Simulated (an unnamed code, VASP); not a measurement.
## One calculation of S, two programs

File INCAR:

```
SYSTEM = S
PREC = Accurate
ENCUT = 500
EDIFF = 1E-7
ISMEAR = -1
SIGMA = 0.1
LREAL = .False.
LASPH = .True.
NELM = 120
ALGO = Normal
ISIF = 3
LWAVE = .False.
LCHARG = .False.
GGA = PE
IVDW = 12
IBRION = 2
NSW = 50
EDIFFG = -0.01
GGA_COMPAT = .False.
NELMIN = 4
```

File KPOINTS:

```
regular mesh
0
Gamma
  14 14 14
  0 0 0
```

Contents of POSCAR:

```
S
1.0
    1.6385000000      0.9459884161      0.8613333333
   -1.6385000000      0.9459884161      0.8613333333
    0.0000000000     -1.8919768321      0.8613333333
S
1
Direct
    0.0000000000      0.0000000000      0.0000000000
```

Input for the unnamed code:

```yaml
crystal:
  lattice:
    a: 3.277
    b: 3.277
    c: 2.584
    alpha: 90.0
    beta: 90.0
    gamma: 120.0
  space_group: 166
  atoms:
    - { symbol: S, position: [0.0, 0.0, 0.0] }
  reduce_to_primitive: true
basis:
  ecutwfc: 462.593566181796
kpoints:
  mp_grid:
    grid: [14, 14, 14]
hamiltonian:
  xc: pbe
  dispersion: d3bj
scf:
  occupations:
    method: fermi_dirac
    width: 0.1
relax:
  max_steps: 30
  cell: {}
```

Alike in both runs: task relaxation of cell and atoms; functional PBE; dispersion D3(BJ); k mesh 14 × 14 × 14; occupations fermi-dirac, width 0.1 eV; no spin polarisation.

|  | VASP | unnamed code |
| --- | --- | --- |
| version | VASP 6.6.1 | unnamed code |
| potentials or method | VASP PAW PBE potentials, release 64 (S), cutoff 500 eV | plane waves, PAW |
| valence electrons in the cell | 6 | 6 |

```csv
,VASP,unnamed code,unnamed code less VASP
relaxed volume (Å³/atom),16.08,16.53,+0.446
relaxed cell length with the largest relative difference (Å),2.536,2.547,+0.0115
```

Noted on VASP's run: the volume moved by over 15 %.
